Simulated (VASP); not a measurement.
Here is a VASP 6.6.1 calculation.

The input INCAR:

```
PREC = Accurate ; ENCUT = 520
EDIFF = 1E-6 ; ISMEAR = 0
SIGMA = 0.02 ; LREAL = False
LASPH = True ; NELM = 80
ALGO = Normal ; ISIF = 2
LWAVE = False ; LCHARG = False
LDIPOL = True ; IDIPOL = 3
DIPOL = 0.5 0.5 0.500 ; GGA = PE
IVDW = 12 ; IBRION = 2
NSW = 70 ; EDIFFG = -0.01
KPAR = 4
```

File KPOINTS:

```
Automatic mesh
0
Gamma
  6 6 1
```

Contents of POSCAR:

```
SnO
1.0
    3.8205604524      0.0000000000      0.0000000000
    0.0000000000      3.8205604524      0.0000000000
    0.0000000000      0.0000000000     42.0562029175
Sn O
4 4
Selective dynamics
Direct
    0.5000000000      0.0000000000      0.4045550846  F F T
    0.0000000000      0.5000000000      0.4607667862  T T T
    0.0000000000      0.5000000000      0.5392332138  F F T
    0.5000000000      0.0000000000      0.5954449154  T T T
    0.0000000000      0.0000000000      0.4326609354  T T T
    0.5000000000      0.5000000000      0.4326609354  T T T
    0.5000000000      0.5000000000      0.5673390646  T T T
    0.0000000000      0.0000000000      0.5673390646  T T T
```

Potentials or basis: VASP PAW PBE potentials, release 64 (Sn_d, O).

The run is started by

```console
$ cat potpaw_PBE.64/Sn_d/POTCAR potpaw_PBE.64/O/POTCAR > POTCAR
$ mpirun -np 4 vasp_std > vasp.out
```

Q: Estimate the energy gained by relaxing.

A: 59.7 meV/atom.

Q: Predict the dispersion energy per atom.

A: -0.152 eV.

Q: Estimate the band gap on the k mesh.

A: 2.47 eV (least direct gap 2.61 eV).

Final structure:
```
Sn O
1.0
     3.82056    0.00000    0.00000
     0.00000    3.82056    0.00000
     0.00000    0.00000   42.05620
Sn O
4 4
Direct
  0.50000 0.00000 0.39088
  0.00000 0.50000 0.44726
  0.00000 0.50000 0.55274
  0.50000 0.00000 0.60912
  0.00000 0.00000 0.41907
  0.50000 0.50000 0.41907
  0.50000 0.50000 0.58093
  0.00000 0.00000 0.58093
```

Caveat: spin-orbit coupling is left out, which moves the levels of the heavy elements.

Cost: the PBE+D3(BJ) relaxation behind this (8 atoms in its input) took 17 min of wall time on 4 MPI ranks of AMD EPYC 9R45 (Zen 5). The host was shared with other jobs, which can slow a run.
